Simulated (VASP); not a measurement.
Here is a VASP 6.6.1 calculation.

Contents of INCAR:

```
SYSTEM = ZrAl2N3
  ALGO = Normal
  EDIFF = 1E-7
  EDIFFG = -0.01
  ENCUT = 600
  GGA = PE
  IBRION = 2
  ISIF = 3
  ISMEAR = 0
  LASPH = .True.
  LCHARG = .False.
  LREAL = .False.
  LWAVE = .False.
  NELM = 60
  NSW = 100
  PREC = Accurate
  SIGMA = 0.1
```

File KPOINTS:

```
k-points
0
Gamma
  12 12 6
  0 0 0
```

The input POSCAR:

```
ZrAl2N3
1.0
    3.2551487178      0.0000000000      0.0000000000
   -1.6275743589      2.8190414827      0.0000000000
    0.0000000000      0.0000000000      8.0692830311
Zr Al N
1 2 3
Direct
    0.3333333333      0.6666666667      0.6725487166
    0.0000000000      0.0000000000      0.0095256678
    0.6666666667      0.3333333333      0.3182837256
    0.3333333333      0.6666666667      0.9433976497
    0.6666666667      0.3333333333      0.5574394296
    0.0000000000      0.0000000000      0.2488048107
```

Potentials or basis: VASP PAW PBE potentials, release 64 (Zr_sv, Al, N).

Command:

```console
$ cat potpaw_PBE.64/Zr_sv/POTCAR potpaw_PBE.64/Al/POTCAR potpaw_PBE.64/N/POTCAR > POTCAR
$ mpirun -np 1 vasp_std > vasp.out
```

(1) What does it give for the band gap on the k mesh?

(2) Predict the space group after relaxing (to 0.1 Å).

(3) Predict the relaxed cell.

(4) What does it give for the relaxed volume?

Answers

(1) zero (an odd number of electrons rules out a gap without spin polarisation).

(2) P3m1 (No. 156).

(3) a = 3.248 Å, b = 3.248 Å, c = 8.077 Å, α = 90.00°, β = 90.00°, γ = 120.00°.

(4) 12.30 Å³/atom.

Caveat: an odd number of electrons without spin polarisation forces a metal; a magnetic or distorted state may lie lower.

Run time: the PBE cell relaxation behind this (6 atoms in its input) needed 15 min of wall time on one MPI rank of Intel Xeon 8259CL. The host was shared, so the time is rough.
